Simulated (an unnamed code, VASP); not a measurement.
**In3Sb: VASP beside the unnamed code**

The input POSCAR:

```
In3Sb
1.0
    4.8369620000      0.0000000000      0.0000000000
    0.0000000000      4.8369620000      0.0000000000
    0.0000000000      0.0000000000      4.8369620000
In Sb
3 1
Direct
    0.5000000000      0.5000000000      0.0000000000
    0.5000000000      0.0000000000      0.5000000000
    0.0000000000      0.5000000000      0.5000000000
    0.0000000000      0.0000000000      0.0000000000
```

File INCAR.step1:

```
PREC     = Accurate       # precision mode
ENCUT    = 520            # plane-wave cutoff, eV
ISMEAR   = 1              # smearing method
SIGMA    = 0.1            # smearing width, eV
LREAL    = F              # projectors in reciprocal space
LASPH    = T              # aspherical terms in the spheres
NELM     = 100            # most SCF steps
NBANDS   = 30             # bands
GGA      = PE             # functional
ALGO     = Normal         # electronic algorithm
EDIFF    = 1E-4           # SCF threshold, eV
LWAVE    = T              # write WAVECAR
LCHARG   = F              # write CHGCAR
```

Contents of INCAR.step2:

```
PREC     = Accurate       # precision mode
ENCUT    = 520            # plane-wave cutoff, eV
EDIFF    = 1E-7           # SCF threshold, eV
ISMEAR   = 1              # smearing method
SIGMA    = 0.1            # smearing width, eV
LREAL    = F              # projectors in reciprocal space
LASPH    = T              # aspherical terms in the spheres
NELM     = 100            # most SCF steps
ALGO     = Normal         # electronic algorithm
ISIF     = 2              # what is computed and relaxed
LWAVE    = F              # write WAVECAR
LCHARG   = T              # write CHGCAR
METAGGA  = R2SCAN         # meta-GGA
LMIXTAU  = T            
LELF     = T              # ELF
LVHAR    = T            
NBANDS   = 30             # bands
ISTART   = 1
```

The input KPOINTS:

```
Automatic mesh
0
Gamma
  10 10 10
```

Input for the unnamed code:

```yaml
crystal:
  lattice:
    - [4.836962, 0.0, 0.0]
    - [0.0, 4.836962, 0.0]
    - [0.0, 0.0, 4.836962]
  atoms:
    - { symbol: In, position: [0.5, 0.5, 0.0] }
    - { symbol: In, position: [0.5, 0.0, 0.5] }
    - { symbol: In, position: [0.0, 0.5, 0.5] }
    - { symbol: Sb, position: [0.0, 0.0, 0.0] }
basis:
  ecutwfc: 500
kpoints:
  mp_grid: { grid: [10, 10, 10] }
hamiltonian:
  xc: r2scan
scf:
  occupations: { method: methfessel_paxton, width: 0.1 }
output:
  forces: true
  stress: true
  eigenvalues: true
```

Alike in both runs: task single point; functional r2SCAN; k mesh 10 × 10 × 10; occupations methfessel-paxton of order 1, width 0.1 eV; no spin polarisation.

|  | VASP | unnamed code |
| --- | --- | --- |
| version | VASP 6.6.1 | unnamed code |
| potentials or method | VASP PAW PBE potentials, release 64 (In_d, Sb) | scalar-relativistic, plane waves, PAW |
| plane-wave cutoff (eV) | 520 | 500 |
| valence electrons in the cell | 44 | 54 |

|  | VASP | unnamed code | unnamed code less VASP |
| --- | --- | --- | --- |
| gap on the k mesh at the Fermi level (eV) | none | none | - |
| pressure (GPa) | -1.2 | -1.2 | 0.00 |

VASP's potentials were made for PBE, not for r2SCAN. A gap of «none» marks a metal or a gap that the smearing closes. The functional is the same, so the differences come from potentials, cutoffs and numerics. VASP's potentials hold 44 valence electrons a cell and the unnamed code's 54, so a difference there can come from the potentials and not from the codes.

Neither program's run includes spin-orbit coupling.

Time and hardware:

|  | VASP | unnamed code |
| --- | --- | --- |
| wall time | not given | 62 s |
| run on | 1 core | 1 thread |
| processor | Intel Xeon 6975P-C (Granite Rapids) | Intel Xeon at 2.5 GHz (Skylake/Cascade Lake) |
| launch command | `mpirun -np 1 vasp_std > vasp.out` | `dft run input.yaml --threads 1 --pin off --max-ram 2560MiB --backend cpu --events-out ev --progress --plain --runs-dir out` |

Each time is that of a single run on a host shared with other jobs, which can slow it. A run may also have computed things that aren't shown. The unnamed code was a development build.
